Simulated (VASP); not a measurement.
## Si: single point with LDA

The system is Si.

```
Si
1.0
     4.09529    0.00000    0.00000
    -2.04765    3.54663    0.00000
     0.00000    0.00000    5.41930
Si
4
Cartesian
  0.0000 2.3644 0.4192
  2.0476 1.1822 3.1288
  0.0000 2.3644 2.2905
  2.0476 1.1822 5.0001
```

This isn't the form of Si at room conditions, which is diamond.

This cell differs from its parent crystal: atoms shifted along a free coordinate, c/a of the conventional cell at fixed volume 1.3233.

- Program: VASP 6.6.1
- Task: single point
- Functional: LDA
- Potentials or basis: VASP PAW LDA potentials, release 64 (Si)
- Cutoff: 520 eV
- k mesh: 12 × 12 × 6
- Occupations: gaussian, width 0.03 eV
- Spin: no spin polarisation
- Dipole correction: no
- Further INCAR settings: ALGO = Normal; EDIFF = 1e-06; NBANDS = 16

The pressure is 18.8 GPa. The largest force is 10.746 eV/Å. The band gap on the k mesh is zero (bands 8 and 9 overlap by 0.72 eV).

Forces in eV/Å, atoms in the order of the input:
```
Si    0.000   0.000 -10.746
Si    0.000   0.000 -10.746
Si    0.000   0.000  10.746
Si    0.000   0.000  10.746
```

Stress tensor (GPa, compression positive):
```
-15.11   0.00   0.00
  0.00 -15.11   0.00
  0.00   0.00  86.64
```

Levels at points of the mesh, in eV from the Fermi level:
| k point | band 6 | band 7 | band 8 | band 9 | band 10 | band 11 |
| --- | --- | --- | --- | --- | --- | --- |
| (0.00, 0.00, 0.00) | -1.00 | -0.72 | 0.49 | 0.49 | 0.92 | 0.92 |
| (0.50, 0.00, 0.00) | -3.80 | -3.59 | -0.31 | -0.23 | 1.49 | 2.72 |
| (0.00, 0.00, 0.50) | -1.60 | -1.60 | -1.60 | 1.13 | 1.13 | 2.54 |
| (0.50, 0.00, 0.50) | -2.72 | -1.78 | -1.78 | 0.88 | 0.88 | 3.33 |

Run time: 40 s on 1 thread of AMD EPYC 9R45 96-Core Processor (Zen 5) (shared host), peak memory 0.16 GiB.

Caveat: the stress differs along the axes, from -15 to 87 GPa; semilocal functionals underestimate gaps, and a narrow one can read as zero; forces of over 1 eV/Å act on the atoms, so gaps and moduli don't describe the material at rest.
